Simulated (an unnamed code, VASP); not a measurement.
**NbTe in VASP and in the unnamed code**

```xyz
2
Lattice="0.0000 3.1633 3.1633 3.1633 0.0000 3.1633 3.1633 3.1633 0.0000" Properties=species:S:1:pos:R:3 pbc="T T T"
Nb    0.0000    0.0000    0.0000
Te    1.5816    1.5816    1.5816
```

Alike in both runs: task single point; functional PBE; k mesh 10 × 10 × 10; occupations gaussian, width 0.05 eV; collinear spin.

|  | VASP | unnamed code |
| --- | --- | --- |
| version | VASP 6.6.1 | unnamed code |
| potentials or method | VASP PAW PBE potentials, release 64 (Nb_sv, Te) | scalar-relativistic, plane waves, PAW |
| plane-wave cutoff (eV) | 520 | 420 |
| valence electrons in the cell | 19 | 29 |

The unnamed code gave:

* pressure (GPa): 1.2
* net moment per atom (μB): 1.08
* size of the moment on the site where the two differ most (μB): 1.47

Problem. What did VASP give for the same quantities?

Solution. Pressure (GPa): 1.1; net moment per atom (μB): 1.08; size of the moment on the site where the two differ most (μB): 1.56.

Site moments also hang on the region over which each program counts them. VASP's potentials hold 19 valence electrons a cell and the unnamed code's 29, so a difference there can come from the potentials and not from the codes.

Neither program's run includes spin-orbit coupling.
